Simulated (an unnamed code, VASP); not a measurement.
**GeSbTe3: VASP beside the unnamed code**

```
Ge Sb Te
1.0
     5.07137    0.00000    0.00000
    -2.53568    4.39193    0.00000
     0.00000    0.00000    6.26083
Ge Sb Te
1 1 3
Cartesian
  2.5357 1.4640 0.0000
  0.0000 2.9280 3.1304
  0.0000 0.0000 4.7285
  0.0000 0.0000 1.5324
  2.5357 1.4640 3.1304
```

Change from the starting cell: species swapped into the GaNi3As type (P-6m2, No. 187).

Alike in both runs: task relaxation of cell and atoms; functional PBE; k mesh 6 × 6 × 4; occupations gaussian, width 0.1 eV; no spin polarisation.

|  | VASP | unnamed code |
| --- | --- | --- |
| version | VASP 6.6.1 | unnamed code |
| potentials or method | VASP PAW PBE potentials, release 64 (Ge_d, Sb, Te) | scalar-relativistic, plane waves, PAW |
| plane-wave cutoff (eV) | 600 | 420 |
| valence electrons in the cell | 37 | 77 |

The unnamed code gave:

```
gap on the k mesh at the Fermi level, each at its own relaxed structure (eV)  : none
relaxed volume (Å³/atom)                                                      : 31.35
relaxed length of the cell vector where the two differ most in proportion (Å) : 6.455
```

Problem. Estimate VASP's values.

Solution. gap on the k mesh at the Fermi level, each at its own relaxed structure (eV): none; relaxed volume (Å³/atom): 38.59; relaxed length of the cell vector where the two differ most in proportion (Å): 9.177.

A gap of «none» marks a metal or a gap that the smearing closes. One of these differences is far larger than is usual between the two programs; its cause wasn't traced. VASP's potentials hold 37 valence electrons a cell and the unnamed code's 77, so a difference there can come from the potentials and not from the codes.

Spin-orbit coupling is off throughout. Noted on VASP's run: the volume moved by over 15 %.

Cost of the runs:

|  | VASP | unnamed code |
| --- | --- | --- |
| wall time | not given | 56 s |
| run on | 1 core | 1 thread |
| processor | Intel Xeon 8259CL | Intel Xeon at 2.7 GHz |
| launch command | `mpirun -np 1 vasp_std > vasp.out` | `dft run input.yaml --threads 1 --pin off --max-ram 2560MiB --backend cpu --events-out ev --progress --plain --runs-dir out` |

Each time is that of a single run on a host shared with other jobs, which can slow it. The unnamed code's time covers its whole relaxation, of 4 steps. The unnamed code was a development build.
